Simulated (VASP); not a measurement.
Input of a VASP 6.6.1 run:

The input INCAR:

```
SYSTEM = Pb8N
PREC = Accurate
ENCUT = 520
EDIFF = 1E-6
ISMEAR = 0
SIGMA = 0.1
LREAL = .FALSE.
LASPH = .TRUE.
NELM = 120
ALGO = Normal
ISIF = 2
LWAVE = .FALSE.
LCHARG = .FALSE.
LDIPOL = .TRUE.
IDIPOL = 3
DIPOL = 0.5 0.5 0.309
GGA = PE
NBANDS = 68
GGA_COMPAT = .FALSE.
NELMDL = -8
```

KPOINTS

```
Automatic mesh
0
G
  6 6 1
  0 0 0
```

Contents of POSCAR:

```
Pb8N
1.0
    7.1295023335      0.0000000000      0.0000000000
   -3.5647511668      6.1743301372      0.0000000000
    0.0000000000      0.0000000000     18.1234889141
Pb N
8 1
Direct
    0.3333333333      0.1666666667      0.2207080557
    0.3333333333      0.6666666667      0.2207080557
    0.8333333333      0.1666666667      0.2207080557
    0.8333333333      0.6666666667      0.2207080557
    0.1666666667      0.3333333333      0.3654643400
    0.1666666667      0.8333333333      0.3654643400
    0.6666666667      0.3333333333      0.3654643400
    0.6666666667      0.8333333333      0.3654643400
    0.4166666667      0.5000000000      0.4374746317
```

Potentials or basis: VASP PAW PBE potentials, release 64 (Pb_d, N).

Launch:

```console
$ cat potpaw_PBE.64/Pb_d/POTCAR potpaw_PBE.64/N/POTCAR > POTCAR
$ mpirun -np 1 vasp_std > vasp.out
```

Q: Estimate the band gap on the k mesh.

A: Zero (an odd number of electrons rules out a gap without spin polarisation).

Q: Predict the largest force.

A: 2.060 eV/Å.

Forces on the atoms (eV/Å):
```
Pb   0.144 -0.133 -0.371
Pb  -0.171  0.232 -0.495
Pb   0.052  0.082 -0.394
Pb   0.044 -0.024 -0.300
Pb  -0.822 -0.706 -0.358
Pb   0.032  0.022  0.026
Pb  -0.751  0.303  0.833
Pb  -0.212 -0.963  1.055
N    1.684  1.187  0.004
```

Caveat: spin-orbit coupling is left out, which moves the levels of the heavy elements.

Cost: the PBE single point behind this (9 atoms in its input) took 60 min (wall time) on one MPI rank of virtual AMD Turin. The host was shared with other jobs.
